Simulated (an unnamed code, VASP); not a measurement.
# Two plane-wave programs on KCu3C

Contents of INCAR:

```
SYSTEM = KCu3C
PREC = Accurate
ENCUT = 600
EDIFF = 1E-6
ISMEAR = 0
SIGMA = 0.1
LREAL = .FALSE.
LASPH = .TRUE.
NELM = 100
ALGO = Normal
ISIF = 3
LWAVE = .FALSE.
LCHARG = .FALSE.
GGA = PE
IBRION = 2
NSW = 100
EDIFFG = -0.01
```

KPOINTS

```
Automatic mesh
0
G
  10 10 10
  0 0 0
```

Contents of POSCAR:

```
KCu3C
1.0
    4.1576297262      0.0000000000      0.0000000000
    0.0000000000      4.1576297262      0.0000000000
    0.0000000000      0.0000000000      4.1576297262
K Cu C
1 3 1
Direct
    0.0000000000      0.0000000000      0.0000000000
    0.5000000000      0.0000000000      0.5000000000
    0.0000000000      0.5000000000      0.5000000000
    0.5000000000      0.5000000000      0.0000000000
    0.5000000000      0.5000000000      0.5000000000
```

Input for the unnamed code:

```yaml
crystal:
  lattice:
    - [4.1576297262, 0.0, 0.0]
    - [0.0, 4.1576297262, 0.0]
    - [0.0, 0.0, 4.1576297262]
  atoms:
    - { symbol: K, position: [0.0, 0.0, 0.0] }
    - { symbol: Cu, position: [0.5, 0.0, 0.5] }
    - { symbol: Cu, position: [0.0, 0.5, 0.5] }
    - { symbol: Cu, position: [0.5, 0.5, 0.0] }
    - { symbol: C, position: [0.5, 0.5, 0.5] }
basis:
  ecutwfc: 420
kpoints:
  mp_grid: { grid: [10, 10, 10] }
hamiltonian:
  xc: pbe
scf:
  occupations: { method: gaussian, width: 0.1 }
output:
  forces: true
  stress: true
  eigenvalues: true
relax:
  adjacent_minimum: "off"
  f_tol: 0.01
  max_steps: 80
  cell: { stress_tol: 0.05 }
```

Change from the starting cell: species swapped into the Dy3PbC type (Pm-3m, No. 221).

Alike in both runs: task relaxation of cell and atoms; functional PBE; k mesh 10 × 10 × 10; occupations gaussian, width 0.1 eV; no spin polarisation.

|  | VASP | unnamed code |
| --- | --- | --- |
| version | VASP 6.6.1 | unnamed code |
| potentials or method | VASP PAW PBE potentials, release 64 (K_sv, Cu, C) | scalar-relativistic, plane waves, PAW |
| plane-wave cutoff (eV) | 600 | 420 |
| valence electrons in the cell | 46 | 70 |

The unnamed code gave:

| Item | Value |
| --- | --- |
| gap on the k mesh at the Fermi level, each at its own relaxed structure (eV) | none |
| relaxed volume (Å³/atom) | 14.38 |
| relaxed length of the cell vector where the two differ most in proportion (Å) | 4.158 |

Q: What did VASP give for the same quantities?

A: gap on the k mesh at the Fermi level, each at its own relaxed structure (eV): none; relaxed volume (Å³/atom): 14.46; relaxed length of the cell vector where the two differ most in proportion (Å): 4.166.

A gap of «none» marks a metal or a gap that the smearing closes. VASP's potentials hold 46 valence electrons a cell and the unnamed code's 70, so a difference there can come from the potentials and not from the codes.

How long it took:

|  | unnamed code | VASP |
| --- | --- | --- |
| wall time | 32 s | not given |
| run on | 1 thread | 1 core |
| processor | Arm Neoverse V1 | Intel Xeon 6975P-C (Granite Rapids) |
| launch command | `dft run input.yaml --threads 1 --pin off --max-ram 2048MiB --backend cpu --events-out ev --progress --plain --runs-dir out` | `mpirun -np 1 vasp_std > vasp.out` |

Each time is that of a single run on a shared host, so it is rough. The unnamed code's time covers its whole relaxation, of 3 steps. The unnamed code was a development build.
